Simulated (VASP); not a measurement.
Runs of VASP 6.6.1 on P. It takes space group Cmce (No. 64, orthorhombic). Conventional cell: a = 3.308 Å, b = 10.997 Å, c = 4.547 Å, α = 90.00°, β = 90.00°, γ = 90.00°. P (site symmetry m) has 3 P at 2.21 to 2.25 Å within 2.9 Å. 

```tsv
smearing	gap on the mesh (eV)	pressure (GPa)	largest force (eV/Å)
gaussian 0.01 eV	0.29	-0.7	0.10
fermi-dirac 1 eV	(a)	1.9	0.27
methfessel-paxton 0.03 eV	0.29	-0.7	0.10
methfessel-paxton 0.01 eV	0.29	-0.7	0.10
```

Alike in all rows: task single point; level r2SCAN; potentials or basis VASP PAW PBE potentials, release 64 (P); no spin polarisation; cell as given; k mesh 10 × 10 × 7; cutoff (eV) 520.

Fill in the values left out.

(a) 0.30.

Caveats: the PAW data sets were made with another functional, which shifts forces and pressure a little; so wide a smearing shifts energies and pressures (at least some runs).

A k mesh can miss the band edges.

Cost: 4 timed runs behind this (r2SCAN single point; inputs of 4 atoms) took 10 to 12 min of wall time each, on one MPI rank of Intel Xeon Platinum 8488C (Sapphire Rapids). Launch command: `mpirun -np 1 vasp_std > vasp.out`. The hosts were shared with other jobs, which can slow a run.
